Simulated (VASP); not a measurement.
# Na2AlGeP3O12 (Cc) in VASP: settings compared, part 2 of 2

VASP 6.6.1. Earlier steps stand in the parts before.

## (3) Electric field gradients, r2SCAN

POSCAR reads:

```
Na2AlGeP3O12
1.0
    7.3631692128     -4.2128290889      0.0000000000
    7.3631692128      4.2128290889      0.0000000000
   -4.8840134091      0.0000000000      7.1975065586
Na Al Ge P O
4 2 2 6 24
Direct
    0.3871496500      0.6139055600      0.7489483800
    0.6139055600      0.3871496500      0.2489483800
    0.9993161900      0.4986264800      0.4964489900
    0.4986264800      0.9993161900      0.9964489900
    0.8583883100      0.3532424700      0.0612139100
    0.3532424700      0.8583883100      0.5612139100
    0.1422541500      0.6490695800      0.9432202700
    0.6490695800      0.1422541500      0.4432202700
    0.7539370300      0.5380564800      0.7518607800
    0.0378543100      0.9660012500      0.7537392000
    0.4652594900      0.2450683700      0.7549909500
    0.9660012500      0.0378543100      0.2537392000
    0.5380564800      0.7539370300      0.2518607800
    0.2450683700      0.4652594900      0.2549909500
    0.7689599200      0.5073738900      0.9179261700
    0.0079554700      0.1396319300      0.9231984600
    0.6364597500      0.2776636100      0.9291354600
    0.1396319300      0.0079554700      0.4231984600
    0.5073738900      0.7689599200      0.4179261700
    0.2776636100      0.6364597500      0.4291354600
    0.2391294100      0.4845979300      0.0808625200
    0.9818965400      0.8604847700      0.0749069500
    0.3620299100      0.7298324900      0.0695349100
    0.8604847700      0.9818965400      0.5749069500
    0.4845979300      0.2391294100      0.5808625200
    0.7298324900      0.3620299100      0.5695349100
    0.0704121000      0.4362490400      0.2277980600
    0.9300767200      0.2221749600      0.2289254000
    0.7194096000      0.5730018200      0.2269482200
    0.2221749600      0.9300767200      0.7289254000
    0.4362490400      0.0704121000      0.7277980600
    0.5730018200      0.7194096000      0.7269482200
    0.9323711100      0.5618131100      0.7702067000
    0.0678503600      0.7747164400      0.7694038400
    0.2774223500      0.4303574800      0.7707308600
    0.7747164400      0.0678503600      0.2694038400
    0.5618131100      0.9323711100      0.2702067000
    0.4303574800      0.2774223500      0.2707308600
```

INCAR.step1 reads:

```
ALGO = Normal
EDIFF = 1E-4
ENCUT = 520
GGA = PE
ISMEAR = -1
LASPH = T
LCHARG = F
LREAL = Auto
LUSENCCL = F
LWAVE = T
NBANDS = 143
NELM = 80
PREC = Accurate
SIGMA = 0.02
```

INCAR.step2 reads:

```
ALGO = Normal
EDIFF = 1E-8
ENCUT = 520
ISIF = 2
ISMEAR = -1
ISTART = 1
LASPH = T
LCHARG = F
LEFG = T
LMIXTAU = T
LREAL = Auto
LUSENCCL = F
LWAVE = F
METAGGA = R2SCAN
NBANDS = 143
NELM = 80
PREC = Accurate
SIGMA = 0.02
```

KPOINTS reads:

```
k-points
0
Gamma
  3 3 3
```

Potentials or basis: VASP PAW PBE potentials, release 64 (Na_pv, Al, Ge_d, P, O).

Command:

```
cat potpaw_PBE.64/Na_pv/POTCAR potpaw_PBE.64/Al/POTCAR potpaw_PBE.64/Ge_d/POTCAR potpaw_PBE.64/P/POTCAR potpaw_PBE.64/O/POTCAR > POTCAR
cp INCAR.step1 INCAR
mpirun -np 1 vasp_std > vasp.out
cp INCAR.step2 INCAR
mpirun -np 1 vasp_std > vasp.out
```

OUTCAR:

```text
EDIFF = 1E-8
   ENCUT = 520
   ISIF = 2
   ISMEAR = -1
   ISTART = 1
   LASPH = T
   LREAL = Auto
   METAGGA = R2SCAN
   NELM = 80
   PREC = Accurate

 ion  position               nearest neighbor table
   1  0.387  0.614  0.749-  32 2.28  35 2.29  30 2.37   9 2.83  11 2.87   6 3.05
   2  0.614  0.387  0.249-  29 2.28  38 2.29  28 2.37  13 2.83  14 2.87   5 3.05
   3  0.999  0.499  0.496-
   4  0.499  0.999  0.996-
   5  0.858  0.353  0.061-  16 1.84  15 1.87  27 1.89  17 1.92  29 1.94  28 1.94   2 3.05
   6  0.353  0.858  0.561-  18 1.84  19 1.87  31 1.89  20 1.92  32 1.94  30 1.94   1 3.05
   7  0.142  0.649  0.943-  22 1.85  21 1.89  33 1.90  23 1.93  34 1.94  35 1.95
   8  0.649  0.142  0.443-  24 1.85  25 1.89  37 1.90  26 1.93  36 1.94  38 1.95
   9  0.754  0.538  0.752-  15 1.52  32 1.54  33 1.55  26 1.57   1 2.83
  10  0.038  0.966  0.754-  16 1.51  30 1.54  24 1.56  34 1.57
  11  0.465  0.245  0.755-  31 1.51  17 1.53  25 1.58  35 1.58   1 2.87
  12  0.966  0.038  0.254-  18 1.51  28 1.54  22 1.56  36 1.57
  13  0.538  0.754  0.252-  19 1.52  29 1.54  37 1.55  23 1.57   2 2.83
  14  0.245  0.465  0.255-  27 1.51  20 1.53  21 1.58  38 1.58   2 2.87
  15  0.769  0.507  0.918-   9 1.52   5 1.87
  16  0.008  0.140  0.923-  10 1.51   5 1.84
  17  0.636  0.278  0.929-  11 1.53   5 1.92
  18  0.140  0.008  0.423-  12 1.51   6 1.84
  19  0.507  0.769  0.418-  13 1.52   6 1.87
  20  0.278  0.636  0.429-  14 1.53   6 1.92
  21  0.239  0.485  0.081-  14 1.58   7 1.89
  22  0.982  0.860  0.075-  12 1.56   7 1.85
  23  0.362  0.730  0.070-  13 1.57   7 1.93
  24  0.860  0.982  0.575-  10 1.56   8 1.85
  25  0.485  0.239  0.581-  11 1.58   8 1.89
  26  0.730  0.362  0.570-   9 1.57   8 1.93
  27  0.070  0.436  0.228-  14 1.51   5 1.89
  28  0.930  0.222  0.229-  12 1.54   5 1.94   2 2.37
  29  0.719  0.573  0.227-  13 1.54   5 1.94   2 2.28
  30  0.222  0.930  0.729-  10 1.54   6 1.94   1 2.37
  31  0.436  0.070  0.728-  11 1.51   6 1.89
  32  0.573  0.719  0.727-   9 1.54   6 1.94   1 2.28
  33  0.932  0.562  0.770-   9 1.55   7 1.90
  34  0.068  0.775  0.769-  10 1.57   7 1.94
  35  0.277  0.430  0.771-  11 1.58   7 1.95   1 2.29
  36  0.775  0.068  0.269-  12 1.57   8 1.94
  37  0.562  0.932  0.270-  13 1.55   8 1.90
  38  0.430  0.277  0.271-  14 1.58   8 1.95   2 2.29

  LATTYP: Found a base centered monoclinic cell.
 ALAT       =    14.7263384256
 B/A-ratio  =     0.5721488896
 C/A-ratio  =     0.5906521036
 COS(beta)  =    -0.5615007178

  Lattice vectors:

 A1 = (   7.3631692128,  -4.2128290889,   0.0000000000)
 A2 = (   7.3631692128,   4.2128290889,   0.0000000000)
 A3 = (  -4.8840134091,   0.0000000000,   7.1975065586)

Analysis of symmetry for initial positions (statically):
=====================================================================
 Subroutine PRICEL returns:
 Original cell was already a primitive cell.

 Routine SETGRP: Setting up the symmetry group for a
 base centered monoclinic supercell.

 Subroutine GETGRP returns: Found  2 space group operations
 (whereof  1 operations were pure point group operations)
 out of a pool of  4 trial point group operations.

The static configuration has the point symmetry C_1 .
 The point group associated with its full space group is C_1h.

[... 204 lines left out ...]
 maximum number of plane-waves:     12071
   NGX = 31   NGY = 31   NGZ = 33

 number of electron     236.0000017 magnetization

 Free energy of the ion-electron system (eV)
  ---------------------------------------------------
  ext. energy  EPLUGINS =         0.00000000
  ---------------------------------------------------
  free energy    TOTEN  =      -347.13396945 eV

  energy without entropy =     -347.13396945  energy(sigma->0) =     -347.13396945

 E-fermi :   2.0919     XC(G=0): -10.3421

 val. band max:        1.6621498471   @ k =   0.0000   0.0000   0.0000
 cond. band min:       5.2902493122   @ k =   0.0000   0.0000   0.0000
 fundamental gap:      3.6280994652
 Fermi energy:         2.0918617633

 k-point     1 :       0.0000    0.0000    0.0000
  band No.  band energies     occupation
      1     -23.6120      2.00000
      2     -23.6072      2.00000
      3     -23.5949      2.00000
      4     -23.5907      2.00000
      5     -23.3610      2.00000
      6     -23.3609      2.00000
[... 1319 lines left out ...]
    129      10.9455      0.00000
    130      11.0756      0.00000
 [bands above 130 left out]

------------------------ aborting loop because EDIFF is reached ----------------------------------------

  FORCE on cell =-STRESS in cart. coord.  units (eV):
  Direction    XX          YY          ZZ          XY          YZ          ZX
  --------------------------------------------------------------------------------------
  -------------------------------------------------------------------------------------
  Total      -16.9502279    -17.3626240    -17.4434371      0.0000000      0.0000000      0.3452384
  in kB      -60.8184627    -62.2981652    -62.5881276      0.0000000      0.0000000      1.2387367
  external PRESSURE =     -61.9015852 kB  Pullay stress =       0.0000000 kB

 VOLUME and BASIS-vectors are now :
 -----------------------------------------------------------------------------
  energy-cutoff  :      520.00
  volume of cell :      446.53
      direct lattice vectors                 reciprocal lattice vectors
     7.363169213 -4.212829089  0.000000000     0.067905543 -0.118685090  0.046078677
     7.363169213  4.212829089  0.000000000     0.067905543  0.118685090  0.046078677
    -4.884013409  0.000000000  7.197506559    -0.000000000  0.000000000  0.138937004

 POSITION                                       TOTAL-FORCE (eV/Angst)
 -----------------------------------------------------------------------------------
      3.71306      0.95528      5.39056        -0.017625      0.026286     -0.032464
      6.15507     -0.95528      1.79181        -0.017625     -0.026286     -0.032464
      8.60494     -2.10932      3.57319         0.027828     -0.004516     -0.014823
      6.16294      2.10932      7.17195         0.027828      0.004516     -0.014823
      8.62247     -2.12809      0.44059        -0.034159     -0.012493      0.087017
      6.18047      2.12809      4.03934        -0.034159      0.012493      0.087017
[... 30 lines left out ...]
      9.68224      1.56110      1.94481        -0.366925     -0.073640      0.154612
      3.88925     -0.64429      1.94859         0.054794      0.428445      0.134852
 -----------------------------------------------------------------------------------
    total drift:                               -0.018109     -0.000000      0.037059

  FREE ENERGIE OF THE ION-ELECTRON SYSTEM (eV)
  ---------------------------------------------------
  free  energy   TOTEN  =      -347.1339694458 eV

  energy  without entropy=     -347.1339694458  energy(sigma->0) =     -347.13396945

 Electric field gradients (V/A^2)
---------------------------------------------------------------------
 ion       V_xx      V_yy      V_zz      V_xy      V_xz      V_yz
---------------------------------------------------------------------
   1     -16.599     4.639    11.960    -0.582     5.351     0.278
   2     -16.599     4.639    11.960     0.582     5.351    -0.278
   3       8.082     6.001   -14.083    -1.960     1.343    -0.548
   4       8.082     6.001   -14.083     1.960     1.343     0.548
   5       1.866    -2.668     0.802     0.216     0.550    -3.371
   6       1.866    -2.668     0.802    -0.216     0.550     3.371
[... 30 lines left out ...]
  37      78.430   -61.468   -16.962    73.130    48.189    22.738
  38     -85.370   109.992   -24.622    13.609    -8.539   -51.169
---------------------------------------------------------------------

 Electric field gradients after diagonalization (V/A^2)
 (convention: |V_zz| > |V_xx| > |V_yy|)
----------------------------------------------------------------------
 ion       V_xx      V_yy      V_zz     asymmetry (V_yy - V_xx)/ V_zz
----------------------------------------------------------------------
   1      12.933     4.653   -17.587       0.471
   2      12.933     4.653   -17.587       0.471
   3       9.349     4.825   -14.174       0.319
   4       9.349     4.825   -14.174       0.319
   5       2.976     1.781    -4.757       0.251
   6       2.976     1.781    -4.757       0.251
[... 30 lines left out ...]
  37     -92.779   -36.314   129.093       0.437
  38     -86.823   -41.554   128.376       0.353
----------------------------------------------------------------------

           NMR quadrupolar parameters

 Cq : quadrupolar parameter    Cq=e*Q*V_zz/h
 eta: asymmetry parameters     (V_yy - V_xx)/ V_zz
 Q  : nuclear electric quadrupole moment in mb (millibarn)
----------------------------------------------------------------------
 ion       Cq(MHz)       eta       Q (mb)
----------------------------------------------------------------------
   1      -0.043       0.471       1.000
   2      -0.043       0.471       1.000
   3      -0.034       0.319       1.000
   4      -0.034       0.319       1.000
   5      -0.012       0.251       1.000
   6      -0.012       0.251       1.000
[... 30 lines left out ...]
  37       0.312       0.437       1.000
  38       0.310       0.353       1.000
----------------------------------------------------------------------
```

Run time: 10 min. Hardware: 1 × NVIDIA H100 80GB with 1 thread of AMD EPYC 7R13 (Zen 3), shared host; peak memory 1.9 GiB.

Results:

```
Free energy                             : -347.1340 eV
Pressure                                : -6.2 GPa
Largest force                           : 0.647 eV/Å
Band gap on the k mesh                  : 3.63 eV
Largest electric field gradient by atom : Na -17.6, -14.2 (each value once); Al -4.8; Ge -11.4; P +19.5, -27.0, -36.0 (each value once); O +101.2, +101.8, +101.6, +130.8, +134.3, +128.7, +105.2, +105.4, +129.1, +128.3, +128.4 (each value once) V/Å²
```

Forces on the atoms (eV/Å):
```
Na  -0.018  0.026 -0.032
Na  -0.018 -0.026 -0.032
Na   0.028 -0.005 -0.015
Na   0.028  0.005 -0.015
Al  -0.034 -0.012  0.087
Al  -0.034  0.012  0.087
Ge   0.042  0.006 -0.176
Ge   0.042 -0.006 -0.176
P    0.055  0.133 -0.030
P    0.033 -0.109  0.063
P    0.166  0.205  0.133
P    0.033  0.109  0.063
P    0.055 -0.133 -0.030
P    0.166 -0.205  0.133
O    0.243 -0.121 -0.567
O   -0.273 -0.123 -0.414
O   -0.145  0.337 -0.385
O   -0.273  0.123 -0.414
O    0.243  0.121 -0.567
O   -0.145 -0.337 -0.385
O   -0.010  0.247  0.434
O    0.223 -0.180  0.203
O   -0.105 -0.166  0.249
O    0.223  0.180  0.203
O   -0.010 -0.247  0.434
O   -0.105  0.166  0.249
O    0.389 -0.133 -0.044
O   -0.408 -0.245  0.043
O   -0.055  0.644  0.025
O   -0.408  0.245  0.043
O    0.389  0.133 -0.044
O   -0.055 -0.644  0.025
O   -0.367  0.074  0.155
O    0.181  0.144  0.137
O    0.055 -0.428  0.135
O    0.181 -0.144  0.137
O   -0.367 -0.074  0.155
O    0.055  0.428  0.135
```

Stress tensor (GPa, compression positive):
```
-6.08  0.00  0.12
 0.00 -6.23  0.00
 0.12  0.00 -6.26
```

Electric field gradients, principal values (V/Å²):
```
atom    least   middle  greatest (by size)
1 Na    4.653   12.933             -17.587
2 Na    4.653   12.933             -17.587
3 Na    4.825    9.349             -14.174
4 Na    4.825    9.349             -14.174
5 Al    1.781    2.976              -4.757
6 Al    1.781    2.976              -4.757
7 Ge    2.723    8.629             -11.351
8 Ge    2.723    8.629             -11.351
 9 P   -3.325  -16.177              19.502
10 P    6.822   20.215             -27.037
11 P    8.333   27.663             -35.996
12 P    6.822   20.215             -27.037
13 P   -3.325  -16.177              19.502
14 P    8.333   27.663             -35.996
15 O  -46.770  -54.427             101.197
16 O  -45.663  -56.101             101.763
17 O  -37.847  -63.749             101.595
18 O  -45.663  -56.101             101.763
19 O  -46.770  -54.427             101.197
20 O  -37.847  -63.749             101.595
21 O  -50.056  -80.784             130.840
22 O  -49.251  -85.095             134.347
23 O  -41.226  -87.477             128.703
24 O  -49.251  -85.095             134.347
25 O  -50.056  -80.784             130.840
26 O  -41.226  -87.477             128.703
27 O  -35.462  -66.358             101.819
28 O  -38.938  -66.215             105.153
29 O  -43.586  -61.848             105.434
30 O  -38.938  -66.215             105.153
31 O  -35.462  -66.358             101.819
32 O  -43.586  -61.848             105.434
33 O  -36.314  -92.779             129.093
34 O  -38.646  -89.642             128.287
35 O  -41.554  -86.823             128.376
36 O  -38.646  -89.642             128.287
37 O  -36.314  -92.779             129.093
38 O  -41.554  -86.823             128.376
```

Caveat: the cell stands under tension; without QUAD_EFG the Cq values of the log hold for a quadrupole moment of 1 mb, not for the nuclei; the PAW data sets were made with another functional, which shifts forces and pressure a little.
